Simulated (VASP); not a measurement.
# B2WN4 (I4/mmm) in VASP: further runs, part 2 of 2

VASP 6.6.1. Earlier steps stand in the parts before.

### Step 3. Single point, r2SCAN+rVV10

This run uses another cell than the first one, of 9.77 Å³/atom.

The input, POSCAR:

```
B2WN4
1.0
   -2.0480818412      2.0480818412      4.0778116421
    2.0480818412     -2.0480818412      4.0778116421
    2.0480818412      2.0480818412     -4.0778116421
B W N
2 1 4
Direct
    0.6014189599      0.6014189599      0.0000000000
    0.3985810401      0.3985810401      0.0000000000
    0.0000000000      0.0000000000      0.0000000000
    0.0000000000      0.5000000000      0.5000000000
    0.5000000000      0.0000000000      0.5000000000
    0.7634640076      0.7634640076      0.0000000000
    0.2365359924      0.2365359924      0.0000000000
```

The input, INCAR.step1:

```
PREC = Accurate
ENCUT = 660
ISMEAR = -1
SIGMA = 0.03
LREAL = F
LASPH = T
NELM = 120
NBANDS = 29
GGA = PE
ALGO = Normal
EDIFF = 1E-5
LWAVE = T
LCHARG = F
GGA_COMPAT = F
```

The input, INCAR.step2:

```
PREC = Accurate
ENCUT = 660
EDIFF = 1E-6
ISMEAR = -1
SIGMA = 0.03
LREAL = F
LASPH = T
NELM = 120
ALGO = Normal
ISIF = 2
LWAVE = F
LCHARG = F
METAGGA = R2SCAN
LMIXTAU = T
LUSE_VDW = T
IVDW_NL = 2
BPARAM = 11.95
CPARAM = 0.0093
NBANDS = 29
ISTART = 1
GGA_COMPAT = F
```

The input, KPOINTS:

```
Automatic mesh
0
Gamma
  8 8 8
```

Potentials or basis: VASP PAW PBE potentials, release 64 (B, W_sv, N).

Run with:

```bash
> cat potpaw_PBE.64/B/POTCAR potpaw_PBE.64/W_sv/POTCAR potpaw_PBE.64/N/POTCAR > POTCAR
> cp INCAR.step1 INCAR
> mpirun -np 1 vasp_std > vasp.out
> cp INCAR.step2 INCAR
> mpirun -np 1 vasp_std > vasp.out
```

OUTCAR:

```text
PREC = Accurate
   ENCUT = 660
   EDIFF = 1E-6
   ISMEAR = -1
   LREAL = F
   LASPH = T
   NELM = 120
   ISIF = 2
   METAGGA = R2SCAN
   IVDW_NL = 2
   BPARAM = 11.95
   ISTART = 1

 ion  position               nearest neighbor table
   1  0.601  0.601  0.000-   6 1.32   2 1.65
   2  0.399  0.399  0.000-   7 1.32   1 1.65
   3  0.000  0.000  0.000-   6 1.93   7 1.93   4 2.05   5 2.05   4 2.05   5 2.05
   4  0.000  0.500  0.500-   3 2.05   3 2.05
   5  0.500  0.000  0.500-   3 2.05   3 2.05
   6  0.763  0.763  0.000-   1 1.32   3 1.93
   7  0.237  0.237  0.000-   2 1.32   3 1.93

  LATTYP: Found a body centered tetragonal cell.
 ALAT       =     4.0961636824
 C/A-ratio  =     1.9910394009

  Lattice vectors:

 A1 = (  -2.0480818412,   2.0480818412,   4.0778116421)
 A2 = (   2.0480818412,  -2.0480818412,   4.0778116421)
 A3 = (   2.0480818412,   2.0480818412,  -4.0778116421)

Analysis of symmetry for initial positions (statically):
=====================================================================
 Subroutine PRICEL returns:
 Original cell was already a primitive cell.

 Routine SETGRP: Setting up the symmetry group for a
 body centered tetragonal supercell.

 Subroutine GETGRP returns: Found 16 space group operations
 (whereof 16 operations were pure point group operations)
 out of a pool of 16 trial point group operations.

The static configuration has the point symmetry D_4h.

Analysis of symmetry for dynamics (positions and initial velocities):
=====================================================================
 Subroutine PRICEL returns:
 Original cell was already a primitive cell.

 Routine SETGRP: Setting up the symmetry group for a
 body centered tetragonal supercell.

 Subroutine GETGRP returns: Found 16 space group operations
[... 128 lines left out ...]
   ISMEAR =    -1;   SIGMA  =   0.03  broadening in eV -4-tet -1-fermi 0-gaus
   EFERMI_NEDOS =   21; number of points for ismear=-14 and -15
   IALGO  =     38    algorithm
   IMIX   =      4    mixing-type and parameters
     AMIX     =   0.40;   BMIX     =  1.00
     AMIX_MAG =   1.60;   BMIX_MAG =  1.00
  volume/ion in A,a.u.               =       9.77        65.96
  Fermi-wavevector in a.u.,A,eV,Ry     =   1.368887  2.586821 25.495296  1.873851
  Thomas-Fermi vector in A             =   2.494811
   LORBIT       =      0    0 simple, 1 ext, 2 COOP (PROOUT), +10 PAW based schemes
   METAGGA = R2SCAN    functional components
   LHFCALC =     F    Hartree Fock is set to
   AEXX    =    0.0000 exact exchange contribution
   IVDW_NL    =     2    kernel type
   BPARAM     =11.9500
   IVDW    =     0    specifies the selected vdW correction
   LEPSILON=     F    determine dielectric tensor
   LRPA    =     F    only Hartree local field effects (RPA)
 non-spin polarized calculation
  energy-cutoff  :      660.00
  volume of cell :       68.42
 maximum number of plane-waves:      2661
 NGX is ok and might be reduce to    42

 number of electron      40.0000003 magnetization

 Free energy of the ion-electron system (eV)
  ---------------------------------------------------
  ext. energy  EPLUGINS =         0.00000000
  ---------------------------------------------------
  free energy    TOTEN  =       -97.71507226 eV

  energy without entropy =      -97.70117536  energy(sigma->0) =      -97.70812381

 E-fermi :   4.6283     XC(G=0): -12.2892

 val. band max:        4.6265973483   @ k =  -0.2500   0.5000   0.2500
 cond. band min:       4.6422495993   @ k =   0.1250   0.1250   0.0000
 fundamental gap:      0.0156522510
 Fermi energy:         4.6283346572

 k-point     1 :       0.0000    0.0000    0.0000
  band No.  band energies     occupation
      1     -72.0653      2.00000
      2     -35.6077      2.00000
      3     -35.6077      2.00000
      4     -35.5483      2.00000
      5     -12.9053      2.00000
      6     -10.5466      2.00000
[... 757 lines left out ...]
     28      12.7629      0.00000
     29      14.1191      0.00000

 [... further k-points ...]
[... 5 lines left out ...]
  --------------------------------------------------------------------------------------
  -------------------------------------------------------------------------------------
  Total        0.4490593      0.4490593      0.2191005      0.0000000      0.0000000      0.0000000
  in kB       10.5155618     10.5155618      5.1306465      0.0000000      0.0000000      0.0000000
  external PRESSURE =       8.7205900 kB  Pullay stress =       0.0000000 kB

 VOLUME and BASIS-vectors are now :
 -----------------------------------------------------------------------------
  energy-cutoff  :      660.00
  volume of cell :       68.42
      direct lattice vectors                 reciprocal lattice vectors
    -2.048081841  2.048081841  4.077811642     0.000000000  0.244130869  0.122614786
     2.048081841 -2.048081841  4.077811642     0.244130869  0.000000000  0.122614786
     2.048081841  2.048081841 -4.077811642     0.244130869  0.244130869  0.000000000

 POSITION                                       TOTAL-FORCE (eV/Angst)
 -----------------------------------------------------------------------------------
      0.00000      0.00000      4.90495        -0.000000     -0.000000     -0.039972
      0.00000      0.00000      3.25068         0.000000      0.000000      0.039972
      0.00000      0.00000      0.00000        -0.000000     -0.000000     -0.000000
      2.04808      0.00000      0.00000        -0.000000     -0.000000     -0.000000
      0.00000      2.04808      0.00000        -0.000000     -0.000000     -0.000000
      0.00000      0.00000      6.22652        -0.000000     -0.000000     -0.113347
      0.00000      0.00000      1.92910         0.000000      0.000000      0.113347
 -----------------------------------------------------------------------------------
    total drift:                                0.000000      0.000000     -0.000000

  FREE ENERGIE OF THE ION-ELECTRON SYSTEM (eV)
  ---------------------------------------------------
  free  energy   TOTEN  =       -97.7150722609 eV

  energy  without entropy=      -97.7011753610  energy(sigma->0) =      -97.70812381
```

Wall time 20 min (1 thread of Oxide Virtual Turin-like, shared host); peak memory 0.6 GiB.

Results:

```
Free energy            : -97.7151 eV
Pressure               : 0.9 GPa
Largest force          : 0.113 eV/Å
Band gap on the k mesh : zero (bands 20 and 21 overlap by 1.45 eV)
```

Forces in eV/Å, atoms in the order of the input:
```
B    0.000  0.000 -0.040
B    0.000  0.000  0.040
W    0.000  0.000  0.000
N    0.000  0.000  0.000
N    0.000  0.000  0.000
N    0.000  0.000 -0.113
N    0.000  0.000  0.113
```

Stress tensor (GPa, compression positive):
```
1.05 0.00 0.00
0.00 1.05 0.00
0.00 0.00 0.51
```

Caveat: the PAW data sets were made with another functional, which shifts forces and pressure a little; spin-orbit coupling is left out, which moves the levels of the heavy elements.

### Step 4. Single point, r2SCAN+rVV10

This run uses another cell than the first one, of 9.77 Å³/atom.

POSCAR is that of step 3.

The input, INCAR.step1:

```
ALGO     = Normal         # electronic algorithm
EDIFF    = 1E-5           # SCF threshold, eV
ENCUT    = 660            # plane-wave cutoff, eV
GGA      = PE             # functional
GGA_COMPAT= False        
ISMEAR   = -1             # smearing method
LASPH    = True           # aspherical terms in the spheres
LCHARG   = False          # write CHGCAR
LREAL    = False          # projectors in reciprocal space
LWAVE    = True           # write WAVECAR
NBANDS   = 29             # bands
NELM     = 120            # most SCF steps
PREC     = Accurate       # precision mode
SIGMA    = 0.03           # smearing width, eV
```

The input, INCAR.step2:

```
ALGO     = Normal         # electronic algorithm
BPARAM   = 11.95        
CPARAM   = 0.0093       
EDIFF    = 1E-6           # SCF threshold, eV
ENCUT    = 660            # plane-wave cutoff, eV
GGA_COMPAT= False        
ISIF     = 2              # what is computed and relaxed
ISMEAR   = -1             # smearing method
ISTART   = 1            
IVDW_NL  = 2            
LASPH    = True           # aspherical terms in the spheres
LCHARG   = False          # write CHGCAR
LMIXTAU  = True         
LREAL    = False          # projectors in reciprocal space
LUSE_VDW = True         
LWAVE    = False          # write WAVECAR
METAGGA  = R2SCAN         # meta-GGA
NBANDS   = 29             # bands
NELM     = 120            # most SCF steps
PREC     = Accurate       # precision mode
SIGMA    = 0.03           # smearing width, eV
```

The input, KPOINTS:

```
k-points
0
Gamma
  10 10 10
```

Potentials or basis: VASP PAW PBE potentials, release 64 (B, W_sv, N).

Run with:

```bash
> cat potpaw_PBE.64/B/POTCAR potpaw_PBE.64/W_sv/POTCAR potpaw_PBE.64/N/POTCAR > POTCAR
> cp INCAR.step1 INCAR
> mpirun -np 1 vasp_std > vasp.out
> cp INCAR.step2 INCAR
> mpirun -np 1 vasp_std > vasp.out
```

OUTCAR:

```text
BPARAM = 11.95
   EDIFF = 1E-6
   ENCUT = 660
   ISIF = 2
   ISMEAR = -1
   ISTART = 1
   IVDW_NL = 2
   LASPH = True
   LREAL = False
   METAGGA = R2SCAN
   NELM = 120
   PREC = Accurate

 ion  position               nearest neighbor table
   1  0.601  0.601  0.000-   6 1.32   2 1.65
   2  0.399  0.399  0.000-   7 1.32   1 1.65
   3  0.000  0.000  0.000-   6 1.93   7 1.93   4 2.05   5 2.05   4 2.05   5 2.05
   4  0.000  0.500  0.500-   3 2.05   3 2.05
   5  0.500  0.000  0.500-   3 2.05   3 2.05
   6  0.763  0.763  0.000-   1 1.32   3 1.93
[... 981 lines left out ...]
  Total        0.4426992      0.4426992      0.2061292      0.0000000      0.0000000      0.0000000
  in kB       10.3666293     10.3666293      4.8269006      0.0000000      0.0000000      0.0000000
  external PRESSURE =       8.5200530 kB  Pullay stress =       0.0000000 kB

 VOLUME and BASIS-vectors are now :
 -----------------------------------------------------------------------------
  energy-cutoff  :      660.00
  volume of cell :       68.42
      direct lattice vectors                 reciprocal lattice vectors
    -2.048081841  2.048081841  4.077811642     0.000000000  0.244130869  0.122614786
     2.048081841 -2.048081841  4.077811642     0.244130869  0.000000000  0.122614786
     2.048081841  2.048081841 -4.077811642     0.244130869  0.244130869  0.000000000

 POSITION                                       TOTAL-FORCE (eV/Angst)
 -----------------------------------------------------------------------------------
      0.00000      0.00000      4.90495        -0.000000     -0.000000     -0.014223
      0.00000      0.00000      3.25068        -0.000000     -0.000000      0.014223
      0.00000      0.00000      0.00000        -0.000000     -0.000000      0.000000
      2.04808      0.00000      0.00000        -0.000000     -0.000000      0.000000
      0.00000      2.04808      0.00000        -0.000000     -0.000000     -0.000000
      0.00000      0.00000      6.22652         0.000000      0.000000     -0.130011
      0.00000      0.00000      1.92910        -0.000000     -0.000000      0.130011
 -----------------------------------------------------------------------------------
    total drift:                                0.000000      0.000000     -0.000000

  FREE ENERGIE OF THE ION-ELECTRON SYSTEM (eV)
  ---------------------------------------------------
  free  energy   TOTEN  =       -97.7148477040 eV

  energy  without entropy=      -97.7021079611  energy(sigma->0) =      -97.70847783
```

OSZICAR.step1:

```text
N       E                     dE             d eps       ncg     rms          rms(c)
DAV:   1     0.338725224898E+03    0.33873E+03   -0.23467E+04  5916   0.167E+03
DAV:   2    -0.390770641826E+02   -0.37780E+03   -0.36476E+03  6894   0.444E+02
DAV:   3    -0.647826358599E+02   -0.25706E+02   -0.25047E+02  7257   0.116E+02
DAV:   4    -0.653011499379E+02   -0.51851E+00   -0.51587E+00  7478   0.164E+01
DAV:   5    -0.653070978846E+02   -0.59479E-02   -0.59453E-02  6993   0.178E+00    0.398E+01
DAV:   6    -0.566675883377E+02    0.86395E+01   -0.57286E+01  6968   0.448E+01    0.113E+01
DAV:   7    -0.556936689949E+02    0.97392E+00   -0.14733E+01  6523   0.190E+01    0.113E+01
DAV:   8    -0.553263158132E+02    0.36735E+00   -0.23315E+00  7050   0.924E+00    0.289E+00
DAV:   9    -0.552866633412E+02    0.39652E-01   -0.25068E-01  7066   0.298E+00    0.517E-01
DAV:  10    -0.552851698461E+02    0.14935E-02   -0.77702E-02  7039   0.163E+00    0.687E-01
DAV:  11    -0.552820295841E+02    0.31403E-02   -0.12106E-02  6917   0.675E-01    0.238E-01
DAV:  12    -0.552818360964E+02    0.19349E-03   -0.10095E-03  7387   0.193E-01    0.133E-01
DAV:  13    -0.552819313884E+02   -0.95292E-04   -0.32802E-04  6845   0.108E-01    0.324E-02
DAV:  14    -0.552819237734E+02    0.76150E-05   -0.64794E-05  6939   0.421E-02
   1 F= -.55281924E+02 E0= -.55274900E+02  d E =-.140470E-01
```

Run time: 31 min. Hardware: 1 thread of Oxide Virtual Turin-like, shared host; peak memory 0.68 GiB.

Results:

| Item | Value |
| --- | --- |
| Free energy | -97.7148 eV |
| Pressure | 0.9 GPa |
| Largest force | 0.130 eV/Å |
| Band gap on the k mesh | zero (bands 20 and 21 overlap by 1.48 eV) |

Forces in eV/Å, atoms in the order of the input:
```
B    0.000  0.000 -0.014
B    0.000  0.000  0.014
W    0.000  0.000  0.000
N    0.000  0.000  0.000
N    0.000  0.000  0.000
N    0.000  0.000 -0.130
N    0.000  0.000  0.130
```

Levels at points of the mesh, in eV from the Fermi level:
```csv
k point,band 16,band 17,band 18,band 19,band 20,band 21,band 22,band 23,band 24,band 25
"(0.00, 0.00, 0.00)",-1.85,-1.85,-1.46,-0.76,-0.30,0.51,0.51,2.59,2.59,4.35
"(0.50, 0.00, 0.00)",-2.79,-2.51,-1.27,-0.59,-0.12,1.32,2.19,3.16,3.39,5.29
"(0.50, 0.50, 0.00)",-3.28,-0.71,-0.68,-0.46,-0.05,0.50,3.43,4.19,4.71,4.89
"(0.50, 0.50, 0.50)",-1.85,-1.51,-1.51,-1.04,-1.03,-1.03,-0.24,1.24,1.24,4.34
```

Caveat: the PAW data sets were made with another functional, which shifts forces and pressure a little; spin-orbit coupling is left out, which moves the levels of the heavy elements.

### Step 5. Summary

| level | cell | k mesh | cutoff (eV) | gap on the mesh (eV) | pressure (GPa) | largest force (eV/Å) |
| --- | --- | --- | --- | --- | --- | --- |
| PBEsol | a = 5.008 Å, angles 132.0, 132.0, 70.2°, 7 atoms, atomic positions A | 8 × 8 × 8 | 600 | none | 0.4 | 0.05 |
| r2SCAN+rVV10 | a = 5.002 Å, angles 131.7, 131.7, 70.8°, 7 atoms, atomic positions B | 8 × 8 × 8 | 660 | none | 0.9 | 0.11 |
| r2SCAN+rVV10 | a = 5.002 Å, angles 131.7, 131.7, 70.8°, 7 atoms, atomic positions B | 10 × 10 × 10 | 660 | none | 0.9 | 0.13 |

Alike in all rows: task single point; potentials or basis VASP PAW PBE potentials, release 64 (B, W_sv, N); no spin polarisation; smearing fermi-dirac 0.03 eV.

Caveats: the PAW data sets were made with another functional, which shifts forces and pressure a little; spin-orbit coupling is left out, which moves the levels of the heavy elements.

Total energies depend on the potentials used, so only differences within one code and one set of settings carry meaning.
